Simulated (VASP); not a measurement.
Here is a VASP 6.6.1 calculation.

The input INCAR:

```
SYSTEM = HoZnO2
PREC     = Accurate       ! precision mode
ENCUT    = 600            ! plane-wave cutoff, eV
EDIFF    = 1E-6           ! SCF threshold, eV
ISMEAR   = 0              ! smearing method
SIGMA    = 0.1            ! smearing width, eV
LREAL    = .False.        ! projectors in reciprocal space
LASPH    = .True.         ! aspherical terms in the spheres
NELM     = 200            ! most SCF steps
ALGO     = Normal         ! electronic algorithm
ISIF     = 2              ! what is computed and relaxed
LWAVE    = .False.        ! write WAVECAR
LCHARG   = .False.        ! write CHGCAR
GGA      = PE             ! functional
NBANDS   = 24             ! bands
GGA_COMPAT= .False.      
LMAXMIX  = 6              ! l up to which the mixer works
```

The input KPOINTS:

```
regular mesh
0
Gamma
  12 12 6
  0 0 0
```

The input POSCAR:

```
HoZnO2
1.0
    4.1340851884      0.0000000000      0.0000000000
   -2.0670425942      3.5802227946      0.0000000000
    0.0000000000      0.0000000000      7.5596807753
Ho Zn O
1 1 2
Direct
    0.0000000000      0.0000000000      0.5000000000
    0.0000000000      0.0000000000      0.0000000000
    0.0000000000      0.0000000000      0.2311857701
    0.0000000000      0.0000000000      0.7688142299
```

Potentials or basis: VASP PAW PBE potentials, release 64 (Ho_3, Zn, O), 4f in core.

Launch:

```bash
$ cat potpaw_PBE.64/Ho_3/POTCAR potpaw_PBE.64/Zn/POTCAR potpaw_PBE.64/O/POTCAR > POTCAR
$ mpirun -np 1 vasp_std > vasp.out
```

What does it give for the band gap on the k mesh?

Zero (an odd number of electrons rules out a gap without spin polarisation).

Estimate the pressure.

0.6 GPa.

Stress tensor (GPa, compression positive):
```
-0.13  0.00  0.00
 0.00 -0.13  0.00
 0.00  0.00  2.14
```

Caveat: spin-orbit coupling is left out, which moves the levels of the heavy elements; the 4f electrons are frozen in the core, so they carry no moment and show no levels; an odd number of electrons without spin polarisation forces a metal; a magnetic or distorted state may lie lower; the run has no spin polarisation. With open d or f shells a metallic result of PBE can be an artefact of self-interaction; +U or a hybrid may open a gap.

Run time: the PBE single point behind this (4 atoms in its input) took 3.1 min on one MPI rank of AMD EPYC 9R45 (Zen 5). The host was shared, so the time is rough.
